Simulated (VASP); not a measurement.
Here is a VASP 6.6.1 calculation.

File POSCAR:

```
MgS
1.0
    0.0000000000      2.6015176528      2.6015176528
    2.6015176528      0.0000000000      2.6015176528
    2.6015176528      2.6015176528      0.0000000000
Mg S
1 1
Direct
    0.0000000000      0.0000000000      0.0000000000
    0.5000000000      0.5000000000      0.5000000000
```

INCAR.step1

```
SYSTEM = MgS
PREC     = Accurate       ! precision mode
ENCUT    = 500            ! plane-wave cutoff, eV
EDIFF    = 1E-8           ! SCF threshold, eV
ISMEAR   = 0              ! smearing method
SIGMA    = 0.01           ! smearing width, eV
LREAL    = .False.        ! projectors in reciprocal space
LASPH    = .True.         ! aspherical terms in the spheres
NELM     = 80             ! most SCF steps
ALGO     = Normal         ! electronic algorithm
LWAVE    = .True.         ! write WAVECAR
LCHARG   = .False.        ! write CHGCAR
GGA      = PE             ! functional
```

The input INCAR.step2:

```
SYSTEM = MgS
PREC     = Accurate       ! precision mode
ENCUT    = 500            ! plane-wave cutoff, eV
EDIFF    = 1E-8           ! SCF threshold, eV
ISMEAR   = 0              ! smearing method
SIGMA    = 0.01           ! smearing width, eV
LREAL    = .False.        ! projectors in reciprocal space
LASPH    = .True.         ! aspherical terms in the spheres
NELM     = 1              ! most SCF steps
ALGO     = Exact          ! electronic algorithm
LWAVE    = .True.         ! write WAVECAR
LCHARG   = .False.        ! write CHGCAR
GGA      = PE             ! functional
NBANDS   = 61             ! bands
LOPTICS  = .True.         ! frequency-dependent dielectric function
ISTART   = 1
```

Contents of INCAR.step3:

```
SYSTEM = MgS
PREC     = Accurate       ! precision mode
ENCUT    = 500            ! plane-wave cutoff, eV
EDIFF    = 1E-8           ! SCF threshold, eV
ISMEAR   = 0              ! smearing method
SIGMA    = 0.01           ! smearing width, eV
LREAL    = .False.        ! projectors in reciprocal space
LASPH    = .True.         ! aspherical terms in the spheres
ALGO     = EVGW0          ! electronic algorithm
LWAVE    = .False.        ! write WAVECAR
LCHARG   = .False.        ! write CHGCAR
GGA      = PE             ! functional
NELMGW   = 1            
NBANDS   = 61             ! bands
ENCUTGW  = 80.0           ! cutoff of the response function
NOMEGA   = 96             ! frequency points
PRECFOCK = Fast         
ISTART   = 1            
NBANDSGW = 12           
OMEGAMAX = 20
```

KPOINTS

```
regular mesh
0
Gamma
  8 8 8
  0 0 0
```

Potentials or basis: VASP PAW PBE potentials, release 64 (Mg_GW, S_GW).

Run with:

```console
$ cat potpaw_PBE.64/Mg_GW/POTCAR potpaw_PBE.64/S_GW/POTCAR > POTCAR
$ cp INCAR.step1 INCAR
$ mpirun -np 1 vasp_std > vasp.out
$ cp INCAR.step2 INCAR
$ mpirun -np 1 vasp_std > vasp.out
$ cp INCAR.step3 INCAR
$ mpirun -np 1 vasp_std > vasp.out
```

(1) What does it give for the quasiparticle gap?

(2) What does it give for the least direct quasiparticle gap?

(3) Predict the least direct gap of the starting levels on the mesh.

(4) Estimate the band gap of the starting levels on the mesh.

Answers

(1) 4.11 eV.

(2) 5.06 eV.

(3) 3.71 eV.

(4) 2.77 eV.

Caveat: bands, screening cutoff and mesh are small and nothing is extrapolated, so the quasiparticle values aren't converged.

Timing: the VASP run behind this (2 atoms in its input) needed 11 min of wall time on one MPI rank of Intel Xeon Platinum 8488C (Sapphire Rapids). The host was shared with other jobs.
